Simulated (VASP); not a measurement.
# Li3Sc (P4_2/mmc) in VASP: notebook

The runs below take Li3Sc through single point, relaxation of cell and atoms, with PBE.

All numbers are computed with VASP 6.6.1; they aren't measurements. Logs are shortened: lines on timing, memory, paths and dates and some standing lists are left out, and cuts for length are marked.

## 1. The cell of the first run

Symmetry: P4_2/mmc, No. 131, tetragonal system. Conventional cell: a = 4.906 Å, b = 4.906 Å, c = 5.348 Å, α = 90.00°, β = 90.00°, γ = 90.00°. Within 3.0 Å of Li (site symmetry 2mm) lie 3 Li at 2.22 to 2.46 Å and 4 Sc at 2.69 to 2.91 Å. Within 3.3 Å of Li (site symmetry -4m2) lie 6 Li at 2.46 to 2.67 Å. Sc (site symmetry mmm) has 2 Sc at 2.67 Å and 8 Li at 2.69 to 2.91 Å within 3.5 Å.

The cell was generated, and may not be a known phase.

## 2. Single point, PBE

Input file INCAR:

```
PREC = Accurate ; ENCUT = 520
EDIFF = 1E-6 ; ISMEAR = 0
SIGMA = 0.1 ; LREAL = False
LASPH = True ; NELM = 100
ALGO = Fast ; ISIF = 2
LWAVE = False ; LCHARG = True
GGA = PE ; LELF = True
LVHAR = True ; NBANDS = 30
```

Input file KPOINTS:

```
Automatic mesh
0
Gamma
  4 4 4
```

Input file POSCAR:

```
Li3Sc
1.0
    4.9058853900      0.0000000000      0.0000000000
    0.0000000000      4.9058853900      0.0000000000
    0.0000000000      0.0000000000      5.3481609200
Li Sc
6 2
Direct
    0.5000000000      0.0000000000      0.7072967400
    0.0000000000      0.5000000000      0.7927032600
    0.0000000000      0.5000000000      0.2072967400
    0.5000000000      0.0000000000      0.2927032600
    0.5000000000      0.5000000000      0.7500000000
    0.5000000000      0.5000000000      0.2500000000
    0.0000000000      0.0000000000      0.0000000000
    0.0000000000      0.0000000000      0.5000000000
```

Potentials or basis: VASP PAW PBE potentials, release 64 (Li_sv, Sc_sv).

Command:

```console
$ cat potpaw_PBE.64/Li_sv/POTCAR potpaw_PBE.64/Sc_sv/POTCAR > POTCAR
$ mpirun -np 1 vasp_std > vasp.out
```

OUTCAR:

```text
PREC = Accurate
   ENCUT = 520
   EDIFF = 1E-6
   ISMEAR = 0
   LREAL = False
   LASPH = True
   NELM = 100
   ISIF = 2
   GGA = PE

 ion  position               nearest neighbor table
   1  0.500  0.000  0.707-   4 2.22   5 2.46   5 2.46   8 2.69   8 2.69   7 2.91   7 2.91
   2  0.000  0.500  0.793-   3 2.22   5 2.46   5 2.46   7 2.69   7 2.69   8 2.91   8 2.91
   3  0.000  0.500  0.207-   2 2.22   6 2.46   6 2.46   7 2.69   7 2.69   8 2.91   8 2.91
   4  0.500  0.000  0.293-   1 2.22   6 2.46   6 2.46   8 2.69   8 2.69   7 2.91   7 2.91
   5  0.500  0.500  0.750-   1 2.46   2 2.46   1 2.46   2 2.46
   6  0.500  0.500  0.250-   3 2.46   4 2.46   4 2.46   3 2.46
   7  0.000  0.000  0.000-   8 2.67   8 2.67   2 2.69   3 2.69   2 2.69   3 2.69   1 2.91   4 2.91
                             1 2.91   4 2.91
   8  0.000  0.000  0.500-   7 2.67   7 2.67   1 2.69   4 2.69   1 2.69   4 2.69   2 2.91   3 2.91
                             3 2.91   2 2.91

  LATTYP: Found a simple tetragonal cell.
 ALAT       =     4.9058853900
 C/A-ratio  =     1.0901520306

  Lattice vectors:

 A1 = (   4.9058853900,   0.0000000000,   0.0000000000)
 A2 = (   0.0000000000,   4.9058853900,   0.0000000000)
 A3 = (   0.0000000000,   0.0000000000,   5.3481609200)

Analysis of symmetry for initial positions (statically):
=====================================================================
 Subroutine PRICEL returns:
 Original cell was already a primitive cell.

 Routine SETGRP: Setting up the symmetry group for a
 simple tetragonal supercell.

 Subroutine GETGRP returns: Found 16 space group operations
 (whereof  8 operations were pure point group operations)
 out of a pool of 16 trial point group operations.

The static configuration has the point symmetry D_2h.
 The point group associated with its full space group is D_4h.

Analysis of symmetry for dynamics (positions and initial velocities):
=====================================================================
 Subroutine PRICEL returns:
 Original cell was already a primitive cell.

 Routine SETGRP: Setting up the symmetry group for a
 simple tetragonal supercell.

 Subroutine GETGRP returns: Found 16 space group operations
 (whereof  8 operations were pure point group operations)
 out of a pool of 16 trial point group operations.

The dynamic configuration has the point symmetry D_2h.
 The point group associated with its full space group is D_4h.

[... 106 lines left out ...]
   NSW    =      0    number of steps for IOM
   IBRION =     -1    ionic relax: 0-MD 1-quasi-New 2-CG
   NFREE  =      0    steps in history (QN), initial steepest desc. (CG)
   ISIF   =      2    stress and relaxation
   ISYM   =      2    0-nonsym 1-usesym 2-fastsym
   POTIM  = 0.5000    time-step for ionic-motion
   TEBEG  =    0.0;   TEEND  =   0.0 temperature during run
   PSTRESS=    0.0 pullay stress
   NELECT =      40.0000    total number of electrons
   NUPDOWN=      -1.0000    fix difference up-down
   EMIN   =  10.00;   EMAX   =-10.00  energy-range for DOS
   EFERMI =   0.00;   METHOD = LEGACY
   ISMEAR =     0;   SIGMA  =   0.10  broadening in eV -4-tet -1-fermi 0-gaus
   EFERMI_NEDOS =   21; number of points for ismear=-14 and -15
   IALGO  =     68    algorithm
   IMIX   =      4    mixing-type and parameters
     AMIX     =   0.40;   BMIX     =  1.00
     AMIX_MAG =   1.60;   BMIX_MAG =  1.00
  volume/ion in A,a.u.               =      16.09       108.58
  Fermi-wavevector in a.u.,A,eV,Ry     =   1.108873  2.095466 16.729709  1.229599
  Thomas-Fermi vector in A             =   2.245405
   LORBIT       =      0    0 simple, 1 ext, 2 COOP (PROOUT), +10 PAW based schemes
   GGA     = PE    functional components
   LHFCALC =     F    Hartree Fock is set to
   AEXX    =    0.0000 exact exchange contribution
   IVDW    =     0    specifies the selected vdW correction
   LEPSILON=     F    determine dielectric tensor
   LRPA    =     F    only Hartree local field effects (RPA)
 non-spin polarized calculation
 RMM-DIIS sequential band-by-band and
 Gauss-broadening in eV      SIGMA  =   0.10
  energy-cutoff  :      520.00
  volume of cell :      128.72
 maximum number of plane-waves:      3484
   NGX = 19   NGY = 19   NGZ = 19

 number of electron      40.0000034 magnetization

 Free energy of the ion-electron system (eV)
  ---------------------------------------------------
  ext. energy  EPLUGINS =         0.00000000
  ---------------------------------------------------
  free energy    TOTEN  =       -20.27517695 eV

  energy without entropy =      -20.25275050  energy(sigma->0) =      -20.26396372

 E-fermi :   2.4578     XC(G=0):  -8.7538

 val. band max:        2.3674830818   @ k =   0.5000   0.2500   0.5000
 cond. band min:       2.4579862923   @ k =   0.2500   0.0000   0.5000
 fundamental gap:      0.0905032105
 Fermi energy:         2.4578160806

 k-point     1 :       0.0000    0.0000    0.0000
  band No.  band energies     occupation
      1     -46.6591      2.00000
      2     -46.4722      2.00000
      3     -43.4242      2.00000
      4     -43.3844      2.00000
      5     -43.3666      2.00000
      6     -43.3374      2.00000
[... 583 lines left out ...]
     29       5.0704      0.00000
     30       5.0736      0.00000

------------------------ aborting loop because EDIFF is reached ----------------------------------------

  FORCE on cell =-STRESS in cart. coord.  units (eV):
  Direction    XX          YY          ZZ          XY          YZ          ZX
  --------------------------------------------------------------------------------------
  -------------------------------------------------------------------------------------
  Total        7.5770820      7.5770820      9.3200655      0.0000000      0.0000000      0.0000000
  in kB       94.3133791     94.3133791    116.0086262      0.0000000      0.0000000      0.0000000
  external PRESSURE =     101.5451282 kB  Pullay stress =       0.0000000 kB

 VOLUME and BASIS-vectors are now :
 -----------------------------------------------------------------------------
  energy-cutoff  :      520.00
  volume of cell :      128.72
      direct lattice vectors                 reciprocal lattice vectors
     4.905885390  0.000000000  0.000000000     0.203836804  0.000000000  0.000000000
     0.000000000  4.905885390  0.000000000     0.000000000  0.203836804  0.000000000
     0.000000000  0.000000000  5.348160920     0.000000000  0.000000000  0.186980163

 POSITION                                       TOTAL-FORCE (eV/Angst)
 -----------------------------------------------------------------------------------
      2.45294      0.00000      3.78274        -0.000000      0.000000      1.251193
      0.00000      2.45294      4.23950        -0.000000      0.000000     -1.251193
      0.00000      2.45294      1.10866         0.000000      0.000000      1.251193
      2.45294      0.00000      1.56542        -0.000000     -0.000000     -1.251193
      2.45294      2.45294      4.01112        -0.000000     -0.000000     -0.000000
      2.45294      2.45294      1.33704         0.000000      0.000000     -0.000000
      0.00000      0.00000      0.00000        -0.000000     -0.000000      0.000000
      0.00000      0.00000      2.67408        -0.000000     -0.000000      0.000000
 -----------------------------------------------------------------------------------
    total drift:                                0.000000     -0.000000      0.000000

  FREE ENERGIE OF THE ION-ELECTRON SYSTEM (eV)
  ---------------------------------------------------
  free  energy   TOTEN  =       -20.2751769504 eV

  energy  without entropy=      -20.2527504988  energy(sigma->0) =      -20.26396372
```

OSZICAR:

```text
N       E                     dE             d eps       ncg     rms          rms(c)
DAV:   1     0.454371994480E+03    0.45437E+03   -0.17447E+04  1088   0.142E+03
DAV:   2     0.290646731852E+02   -0.42531E+03   -0.41814E+03  1144   0.552E+02
DAV:   3    -0.826250282463E+01   -0.37327E+02   -0.36121E+02  1974   0.138E+02
[... 12 lines left out ...]
RMM:  69    -0.202751735590E+02   -0.77257E-06   -0.12156E-05  1014   0.192E-02    0.539E-04
RMM:  70    -0.202751742773E+02   -0.71832E-06   -0.11541E-05  1041   0.185E-02    0.500E-04
RMM:  71    -0.202751750082E+02   -0.73091E-06   -0.11535E-05  1012   0.184E-02    0.575E-04
RMM:  72    -0.202751756563E+02   -0.64810E-06   -0.10617E-05  1010   0.180E-02    0.555E-04
RMM:  73    -0.202751763818E+02   -0.72546E-06   -0.11321E-05  1005   0.177E-02    0.554E-04
RMM:  74    -0.202751769504E+02   -0.56866E-06   -0.97098E-06   988   0.180E-02
   1 F= -.20275177E+02 E0= -.20263964E+02  d E =-.224265E-01
```

Wall time 2.7 min (1 thread of Intel Xeon 6975P-C (Granite Rapids), shared host); peak memory 0.24 GiB.

Results:

| Item | Value |
| --- | --- |
| Free energy | -20.2752 eV |
| Largest force | 1.251 eV/Å |
| Band gap on the k mesh | zero (bands 20 and 21 overlap by 1.21 eV) |

Forces in eV/Å, atoms in the order of the input:
```
Li   0.000  0.000  1.251
Li   0.000  0.000 -1.251
Li   0.000  0.000  1.251
Li   0.000  0.000 -1.251
Li   0.000  0.000  0.000
Li   0.000  0.000  0.000
Sc   0.000  0.000  0.000
Sc   0.000  0.000  0.000
```

Caveat: the cutoff is under 1.25 times the usual one of these potentials, so pressure, stress and relaxed cells hold a basis-set (Pulay) error; forces of over 1 eV/Å act on the atoms, so gaps and moduli don't describe the material at rest.

## 3. Relaxation of cell and atoms, PBE

Input file INCAR:

```
SYSTEM = Li3Sc
PREC = Accurate
ENCUT = 600
EDIFF = 1E-6
ISMEAR = 0
SIGMA = 0.1
LREAL = .False.
LASPH = .True.
NELM = 100
ALGO = Fast
ISIF = 3
LWAVE = .False.
LCHARG = .False.
GGA = PE
IBRION = 2
NSW = 90
EDIFFG = -0.04
```

Input file KPOINTS:

```
regular mesh
0
Gamma
  4 4 4
  0 0 0
```

POSCAR is that of step 2.

Potentials or basis: VASP PAW PBE potentials, release 64 (Li_sv, Sc_sv).

Command:

```console
$ cat potpaw_PBE.64/Li_sv/POTCAR potpaw_PBE.64/Sc_sv/POTCAR > POTCAR
$ mpirun -np 1 vasp_std > vasp.out
```

It took 23 min on 1 thread of Intel Xeon 6975P-C (Granite Rapids), shared host; peak memory 0.32 GiB.

Results (log left out):

```
Free energy                           : -21.8582 eV
Relaxed volume                        : 21.38 Å³/atom
Relaxed cell                          : a = 5.391 Å, b = 5.391 Å, c = 5.885 Å, α = 90.00°, β = 90.00°, γ = 90.00°
Space group after relaxing (to 0.1 Å) : P4/mmm (No. 123)
Energy gained by relaxing             : 197.6 meV/atom
Ionic steps                           : 10
Pressure after relaxing               : 0.0 GPa
Largest force after relaxing          : 0.006 eV/Å
Band gap on the k mesh                : zero (bands 20 and 21 overlap by 1.29 eV)
```

Forces in eV/Å, atoms in the order of the input:
```
Li   0.000  0.000 -0.006
Li   0.000  0.000  0.006
Li   0.000  0.000 -0.006
Li   0.000  0.000  0.006
Li   0.000  0.000  0.000
Li   0.000  0.000  0.000
Sc   0.000  0.000  0.000
Sc   0.000  0.000  0.000
```

Stress tensor (GPa, compression positive):
```
-0.05  0.00  0.00
 0.00 -0.05  0.00
 0.00  0.00  0.03
```

The path:
| step | energy change (eV) | largest force (eV/Å) | pressure (GPa) | volume (Å³) |
| --- | --- | --- | --- | --- |
| 1 | 0.0000 | 1.2507 | 10.14 | 128.72 |
| 2 | -1.0967 | 0.7002 | 4.11 | 148.63 |
| 3 | -1.4718 | 0.3644 | 0.31 | 169.12 |
| 4 | -1.5001 | 0.3088 | -0.33 | 173.87 |
| 5 | -1.5006 | 0.2980 | -0.46 | 174.86 |
| 6 | -1.5289 | 0.2523 | -0.32 | 173.63 |
| 7 | -1.5715 | 0.1006 | 0.17 | 169.92 |
| 8 | -1.5720 | 0.0754 | 0.24 | 169.38 |
| 9 | -1.5799 | 0.0227 | 0.08 | 170.43 |
| 10 | -1.5811 | 0.0058 | -0.02 | 171.04 |

Final structure:
```
Li Sc
1.0
     5.39089    0.00000    0.00000
     0.00000    5.39089    0.00000
     0.00000    0.00000    5.88538
Li Sc
6 2
Direct
  0.50000 0.00000 0.75036
  0.00000 0.50000 0.74964
  0.00000 0.50000 0.25036
  0.50000 0.00000 0.24964
  0.50000 0.50000 0.75000
  0.50000 0.50000 0.25000
  0.00000 0.00000 0.00000
  0.00000 0.00000 0.50000
```

Levels at points of the mesh, in eV from the Fermi level:
| k point | band 18 | band 19 | band 20 | band 21 | band 22 | band 23 |
| --- | --- | --- | --- | --- | --- | --- |
| (0.00, 0.00, 0.00) | -0.32 | -0.32 | -0.26 | -0.26 | -0.01 | 0.65 |
| (0.50, 0.00, 0.00) | -0.20 | -0.17 | -0.13 | -0.01 | 0.26 | 0.79 |
| (0.50, 0.50, 0.00) | -1.36 | -0.22 | -0.22 | 0.60 | 0.91 | 0.92 |
| (0.00, 0.00, 0.50) | -0.08 | -0.08 | -0.08 | 0.36 | 0.36 | 0.90 |
| (0.50, 0.00, 0.50) | -1.68 | 0.43 | 0.44 | 0.62 | 0.62 | 0.72 |
| (0.50, 0.50, 0.50) | -0.89 | -0.85 | -0.85 | -0.85 | -0.85 | 1.38 |

Caveat: the cutoff is under 1.25 times the usual one of these potentials, so pressure, stress and relaxed cells hold a basis-set (Pulay) error; the volume moved by over 15 % at a fixed basis, so the end points are rough.

The gap in the log of VASP goes by the Fermi energy; the results here count the filled bands.